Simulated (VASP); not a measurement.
# GeSb4Te7 (P-3m1) in VASP: single point with PBE

Aim: the single point of GeSb4Te7 with PBE.

Everything below comes from runs of VASP 6.6.1. Logs are shortened: lines on timing, memory, paths and dates and some standing lists are left out, and cuts for length are marked.

**1. The cell of the first run**

The structure is trigonal, space group P-3m1 (No. 164). The conventional cell has a = 4.234 Å, b = 4.234 Å, c = 24.078 Å, α = 90.00°, β = 90.00°, γ = 120.00°. Within 3.9 Å of Ge (site symmetry -3m) lie 6 Te at 2.98 Å. Within 4.0 Å of Sb (site symmetry 3m) lie 6 Te at 3.00 to 3.16 Å. Sb (site symmetry 3m) has 6 Te at 3.00 to 3.18 Å within 3.9 Å. Within 4.0 Å of Te (site symmetry 3m) lie 3 Sb at 3.00 Å and 3 Te at 3.74 Å. Within 3.9 Å of Te (site symmetry 3m) lie 3 Sb at 3.00 Å and 3 Te at 3.74 Å. Within 3.9 Å of Te (site symmetry 3m) lie 3 Ge at 2.98 Å and 3 Sb at 3.18 Å. Within 4.3 Å of Te (site symmetry -3m) lie 6 Sb at 3.16 Å and 6 Te at 4.23 Å.

**2. Single point, PBE (equal strain along all axes, cell held: -2.0 %, then relaxed in part)**

INCAR

```
SYSTEM = GeSb4Te7
PREC = Accurate ; ENCUT = 500
EDIFF = 1E-6 ; ISMEAR = 0
SIGMA = 0.02 ; LREAL = .False.
LASPH = .True. ; NELM = 120
ALGO = Normal ; ISIF = 2
LWAVE = .False. ; LCHARG = .False.
GGA = PE ; NBANDS = 50
GGA_COMPAT = .False.
```

KPOINTS

```
Automatic mesh
0
Gamma
  12 12 2
  0 0 0
```

POSCAR

```
GeSb4Te7
1.0
    4.2339927260      0.0000000000      0.0000000000
   -2.1169963630      3.6667452602      0.0000000000
    0.0000000000      0.0000000000     24.0783593474
Ge Sb Te
1 4 7
Direct
    0.0000000000      0.0000000000      0.5000000000
    0.6666666667      0.3333333333      0.9166104140
    0.3333333333      0.6666666667      0.3453729943
    0.3333333333      0.6666666667      0.0833895860
    0.6666666667      0.3333333333      0.6546270057
    0.3333333333      0.6666666667      0.8443792589
    0.6666666667      0.3333333333      0.1556207411
    0.0000000000      0.0000000000      0.7265989039
    0.6666666667      0.3333333333      0.4295412783
    0.3333333333      0.6666666667      0.5704587217
    0.0000000000      0.0000000000      0.0000000000
    0.0000000000      0.0000000000      0.2734010961
```

Potentials or basis: VASP PAW PBE potentials, release 64 (Ge_d, Sb, Te).

The run is started by

```
$ cat potpaw_PBE.64/Ge_d/POTCAR potpaw_PBE.64/Sb/POTCAR potpaw_PBE.64/Te/POTCAR > POTCAR
$ mpirun -np 1 vasp_std > vasp.out
```

OUTCAR:

```text
SYSTEM = GeSb4Te7
   PREC = Accurate
   ENCUT = 500
   EDIFF = 1E-6
   ISMEAR = 0
   LREAL = .False.
   LASPH = .True.
   NELM = 120
   ISIF = 2
   GGA = PE

 ion  position               nearest neighbor table
   1  0.000  0.000  0.500-   9 2.98  10 2.98   9 2.98  10 2.98   9 2.98  10 2.98
   2  0.667  0.333  0.917-   6 3.00   6 3.00   6 3.00  11 3.16  11 3.16  11 3.16
   3  0.333  0.667  0.345-  12 3.00  12 3.00  12 3.00   9 3.18   9 3.18   9 3.18
   4  0.333  0.667  0.083-   7 3.00   7 3.00   7 3.00  11 3.16  11 3.16  11 3.16
   5  0.667  0.333  0.655-   8 3.00   8 3.00   8 3.00  10 3.18  10 3.18  10 3.18
   6  0.333  0.667  0.844-   2 3.00   2 3.00   2 3.00
   7  0.667  0.333  0.156-   4 3.00   4 3.00   4 3.00
   8  0.000  0.000  0.727-   5 3.00   5 3.00   5 3.00
   9  0.667  0.333  0.430-   1 2.98   1 2.98   1 2.98   3 3.18   3 3.18   3 3.18
  10  0.333  0.667  0.570-   1 2.98   1 2.98   1 2.98   5 3.18   5 3.18   5 3.18
  11  0.000  0.000  0.000-   2 3.16   4 3.16   2 3.16   4 3.16   2 3.16   4 3.16
  12  0.000  0.000  0.273-   3 3.00   3 3.00   3 3.00

  LATTYP: Found a hexagonal cell.
 ALAT       =     4.2339927260
 C/A-ratio  =     5.6869156150

  Lattice vectors:

 A1 = (   4.2339927260,   0.0000000000,   0.0000000000)
 A2 = (  -2.1169963630,   3.6667452602,   0.0000000000)
 A3 = (   0.0000000000,   0.0000000000,  24.0783593474)

Analysis of symmetry for initial positions (statically):
=====================================================================
 Subroutine PRICEL returns:
 Original cell was already a primitive cell.

 Routine SETGRP: Setting up the symmetry group for a
 hexagonal supercell.

 Subroutine GETGRP returns: Found 12 space group operations
 (whereof 12 operations were pure point group operations)
 out of a pool of 24 trial point group operations.

The static configuration has the point symmetry D_3d.

Analysis of symmetry for dynamics (positions and initial velocities):
=====================================================================
 Subroutine PRICEL returns:
 Original cell was already a primitive cell.

 Routine SETGRP: Setting up the symmetry group for a
 hexagonal supercell.

 Subroutine GETGRP returns: Found 12 space group operations
 (whereof 12 operations were pure point group operations)
 out of a pool of 24 trial point group operations.

The dynamic configuration has the point symmetry D_3d.

 Subroutine INISYM returns: Found 12 space group operations
 (whereof 12 operations are pure point group operations),
 and found     1 'primitive' translations

----------------------------------------------------------------------------------------

                                     Primitive cell

  volume of cell :     373.8159

  direct lattice vectors                    reciprocal lattice vectors
     4.233992726  0.000000000  0.000000000     0.236183684  0.136360714  0.000000000
    -2.116996363  3.666745260  0.000000000     0.000000000  0.272721427  0.000000000
     0.000000000  0.000000000 24.078359347     0.000000000  0.000000000  0.041531069

  length of vectors
     4.233992726  4.233992726 24.078359347     0.272721427  0.272721427  0.041531069

  position of ions in fractional coordinates (direct lattice)
     0.000000000  0.000000000  0.500000000
     0.666666667  0.333333333  0.916610414
     0.333333333  0.666666667  0.345372994
     0.333333333  0.666666667  0.083389586
     0.666666667  0.333333333  0.654627006
     0.333333333  0.666666667  0.844379259
     0.666666667  0.333333333  0.155620741
     0.000000000  0.000000000  0.726598904
     0.666666667  0.333333333  0.429541278
     0.333333333  0.666666667  0.570458722
     0.000000000  0.000000000  0.000000000
     0.000000000  0.000000000  0.273401096

  ion indices of the primitive-cell ions
   primitive index   ion index
                 1           1
                 2           2
                 3           3
                 4           4
                 5           5
                 6           6
                 7           7
                 8           8
                 9           9
                10          10
                11          11
                12          12

----------------------------------------------------------------------------------------

 KPOINTS: Automatic mesh

Automatic generation of k-mesh.
 Grid dimensions read from file:
 generate k-points for:   12   12    2

 Generating k-lattice:

  Cartesian coordinates                     Fractional coordinates (reciprocal lattice)
     0.019681974  0.011363393  0.000000000     0.083333333 -0.000000000  0.000000000
     0.000000000  0.022726786  0.000000000     0.000000000  0.083333333  0.000000000
     0.000000000  0.000000000  0.020765534     0.000000000  0.000000000  0.500000000

  Length of vectors
     0.022726786  0.022726786  0.020765534

  Shift w.r.t. Gamma in fractional coordinates (k-lattice)
     0.000000000  0.000000000  0.000000000

 Subroutine IBZKPT returns following result:
 ===========================================

 Found     38 irreducible k-points:

 Following reciprocal coordinates:
            Coordinates               Weight
  0.000000  0.000000  0.000000      1.000000
  0.083333  0.000000  0.000000      6.000000
  0.166667  0.000000  0.000000      6.000000
  0.250000  0.000000  0.000000      6.000000
  0.333333  0.000000  0.000000      6.000000
  0.416667  0.000000  0.000000      6.000000
[... 16 lines left out ...]
  0.250000  0.000000  0.500000      6.000000
  0.333333  0.000000  0.500000      6.000000
 [... further k-points ...]
   k-points           NKPTS =     38   k-points in BZ     NKDIM =     38   number of bands    NBANDS=     50
   number of dos      NEDOS =    301   number of ions     NIONS =     12
   total plane-waves  NPLWV = 184320
   dimension x,y,z NGX =    32 NGY =   32 NGZ =  180
   dimension x,y,z NGXF=    64 NGYF=   64 NGZF=  360
   ions per type =               1   4   7
   NGX,Y,Z   is equivalent  to a cutoff of  12.56, 12.56, 12.43 a.u.
   NGXF,Y,Z  is equivalent  to a cutoff of  25.13, 25.13, 24.86 a.u.
 SYSTEM =  GeSb4Te7
   PREC   = accura    normal or accurate (medium, high low for compatibility)
   ISTART =      0    job   : 0-new  1-cont  2-samecut
   ICHARG =      2    charge: 1-file 2-atom 10-const
   ISPIN  =      1    spin polarized calculation?
   LNONCOLLINEAR =      F non collinear calculations
   LSORBIT =      F    spin-orbit coupling
   LASPH  =      T    aspherical Exc in radial PAW
   ENCUT  =  500.0 eV  36.75 Ry    6.06 a.u.   7.72  7.72 43.90*2*pi/ulx,y,z
   NELM   =    120;   NELMIN=  2; NELMDL= -5     # of ELM steps
   EDIFF  = 0.1E-05   stopping-criterion for ELM
   LREAL  =      F    real-space projection
   EDIFFG = 0.1E-04   stopping-criterion for IOM
   NSW    =      0    number of steps for IOM
   IBRION =     -1    ionic relax: 0-MD 1-quasi-New 2-CG
   NFREE  =      0    steps in history (QN), initial steepest desc. (CG)
   ISIF   =      2    stress and relaxation
   ISYM   =      2    0-nonsym 1-usesym 2-fastsym
   POTIM  = 0.5000    time-step for ionic-motion
   TEBEG  =    0.0;   TEEND  =   0.0 temperature during run
   PSTRESS=    0.0 pullay stress
   NELECT =      76.0000    total number of electrons
   NUPDOWN=      -1.0000    fix difference up-down
   EMIN   =  10.00;   EMAX   =-10.00  energy-range for DOS
   EFERMI =   0.00;   METHOD = LEGACY
   ISMEAR =     0;   SIGMA  =   0.02  broadening in eV -4-tet -1-fermi 0-gaus
   EFERMI_NEDOS =   21; number of points for ismear=-14 and -15
   IALGO  =     38    algorithm
   IMIX   =      4    mixing-type and parameters
     AMIX     =   0.40;   BMIX     =  1.00
     AMIX_MAG =   1.60;   BMIX_MAG =  1.00
  volume/ion in A,a.u.               =      31.15       210.22
  Fermi-wavevector in a.u.,A,eV,Ry     =   0.962632  1.819110 12.607969  0.926660
  Thomas-Fermi vector in A             =   2.092107
   LORBIT       =      0    0 simple, 1 ext, 2 COOP (PROOUT), +10 PAW based schemes
   GGA     = PE    functional components
   LHFCALC =     F    Hartree Fock is set to
   AEXX    =    0.0000 exact exchange contribution
   IVDW    =     0    specifies the selected vdW correction
   LEPSILON=     F    determine dielectric tensor
   LRPA    =     F    only Hartree local field effects (RPA)
 non-spin polarized calculation
 Gauss-broadening in eV      SIGMA  =   0.02
  energy-cutoff  :      500.00
  volume of cell :      373.82
 maximum number of plane-waves:      9537
 NGX is ok and might be reduce to    32

 number of electron      75.9999999 magnetization

 Free energy of the ion-electron system (eV)
  ---------------------------------------------------
  ext. energy  EPLUGINS =         0.00000000
  ---------------------------------------------------
  free energy    TOTEN  =       -44.42113524 eV

  energy without entropy =      -44.42113524  energy(sigma->0) =      -44.42113524

 E-fermi :   6.8156     XC(G=0):  -9.3784

 val. band max:        6.7211369682   @ k =   0.0000   0.0000   0.5000
 cond. band min:       6.9242576287   @ k =   0.0000   0.0000   0.5000
 fundamental gap:      0.2031206605
 Fermi energy:         6.8156005678

 k-point     1 :       0.0000    0.0000    0.0000
  band No.  band energies     occupation
      1     -18.3337      2.00000
      2     -18.3337      2.00000
      3     -18.3292      2.00000
      4     -18.3265      2.00000
      5     -18.3265      2.00000
      6      -6.7180      2.00000
[... 42 lines left out ...]
     49       8.2164      0.00000
     50       8.4075      0.00000

 k-point     2 :       0.0833    0.0000    0.0000
  band No.  band energies     occupation
      1     -18.3339      2.00000
      2     -18.3337      2.00000
      3     -18.3291      2.00000
      4     -18.3265      2.00000
      5     -18.3264      2.00000
      6      -6.6536      2.00000
[... 42 lines left out ...]
     49       8.3806      0.00000
     50       8.7591      0.00000

 k-point     3 :       0.1667    0.0000    0.0000
  band No.  band energies     occupation
      1     -18.3344      2.00000
      2     -18.3336      2.00000
      3     -18.3289      2.00000
      4     -18.3266      2.00000
      5     -18.3260      2.00000
      6      -6.4627      2.00000
[... 42 lines left out ...]
     49       8.7308      0.00000
     50       9.2968      0.00000

 k-point     4 :       0.2500    0.0000    0.0000
  band No.  band energies     occupation
      1     -18.3351      2.00000
      2     -18.3334      2.00000
      3     -18.3286      2.00000
      4     -18.3265      2.00000
      5     -18.3255      2.00000
      6      -6.1531      2.00000
[... 999 lines left out ...]
 k-point    23 :       0.2500    0.0000    0.5000
  band No.  band energies     occupation
      1     -18.3351      2.00000
      2     -18.3334      2.00000
      3     -18.3286      2.00000
      4     -18.3265      2.00000
      5     -18.3255      2.00000
      6      -6.1210      2.00000
[... 42 lines left out ...]
     49       9.1399      0.00000
     50       9.7423      0.00000

 k-point    24 :       0.3333    0.0000    0.5000
  band No.  band energies     occupation
      1     -18.3358      2.00000
      2     -18.3333      2.00000
      3     -18.3284      2.00000
      4     -18.3264      2.00000
      5     -18.3250      2.00000
      6      -5.7168      2.00000
[... 42 lines left out ...]
     49       9.4660      0.00000
     50       9.6791      0.00000

 [... further k-points ...]

------------------------ aborting loop because EDIFF is reached ----------------------------------------

  FORCE on cell =-STRESS in cart. coord.  units (eV):
  Direction    XX          YY          ZZ          XY          YZ          ZX
  --------------------------------------------------------------------------------------
  -------------------------------------------------------------------------------------
  Total        5.0838674      5.0838674      2.7311528      0.0000000      0.0000000      0.0000000
  in kB       21.7894898     21.7894898     11.7057393      0.0000000      0.0000000      0.0000000
  external PRESSURE =      18.4282396 kB  Pullay stress =       0.0000000 kB

 VOLUME and BASIS-vectors are now :
 -----------------------------------------------------------------------------
  energy-cutoff  :      500.00
  volume of cell :      373.82
      direct lattice vectors                 reciprocal lattice vectors
     4.233992726  0.000000000  0.000000000     0.236183684  0.136360714  0.000000000
    -2.116996363  3.666745260  0.000000000     0.000000000  0.272721427  0.000000000
     0.000000000  0.000000000 24.078359347     0.000000000  0.000000000  0.041531069

 POSITION                                       TOTAL-FORCE (eV/Angst)
 -----------------------------------------------------------------------------------
      0.00000      0.00000     12.03918         0.000000      0.000000      0.000000
      2.11700      1.22225     22.07047         0.000000      0.000000      0.027586
     -0.00000      2.44450      8.31602        -0.000000     -0.000000      0.026357
     -0.00000      2.44450      2.00788        -0.000000      0.000000     -0.027586
      2.11700      1.22225     15.76234         0.000000      0.000000     -0.026357
     -0.00000      2.44450     20.33127        -0.000000      0.000000     -0.020435
      2.11700      1.22225      3.74709         0.000000     -0.000000      0.020435
      0.00000      0.00000     17.49531        -0.000000      0.000000      0.026259
      2.11700      1.22225     10.34265        -0.000000      0.000000     -0.004768
     -0.00000      2.44450     13.73571         0.000000     -0.000000      0.004768
      0.00000      0.00000      0.00000         0.000000      0.000000      0.000000
      0.00000      0.00000      6.58305        -0.000000      0.000000     -0.026259
 -----------------------------------------------------------------------------------
    total drift:                               -0.000000     -0.000000      0.000000

  FREE ENERGIE OF THE ION-ELECTRON SYSTEM (eV)
  ---------------------------------------------------
  free  energy   TOTEN  =       -44.4211352434 eV

  energy  without entropy=      -44.4211352434  energy(sigma->0) =      -44.42113524
```

It took 22 min on 1 thread of Oxide Virtual Turin-like, shared host; peak memory 0.78 GiB.

Results:

```
Free energy            : -44.4211 eV
Pressure               : 1.8 GPa
Largest force          : 0.028 eV/Å
Band gap on the k mesh : 0.20 eV
```

Forces in eV/Å, atoms in the order of the input:
```
Ge   0.000  0.000  0.000
Sb   0.000  0.000  0.028
Sb   0.000  0.000  0.026
Sb   0.000  0.000 -0.028
Sb   0.000  0.000 -0.026
Te   0.000  0.000 -0.020
Te   0.000  0.000  0.020
Te   0.000  0.000  0.026
Te   0.000  0.000 -0.005
Te   0.000  0.000  0.005
Te   0.000  0.000  0.000
Te   0.000  0.000 -0.026
```

Caveat: the cell differs from its parent crystal (equal strain along all axes, cell held: -2.0 %, then relaxed in part); spin-orbit coupling is left out, which moves the levels of the heavy elements.
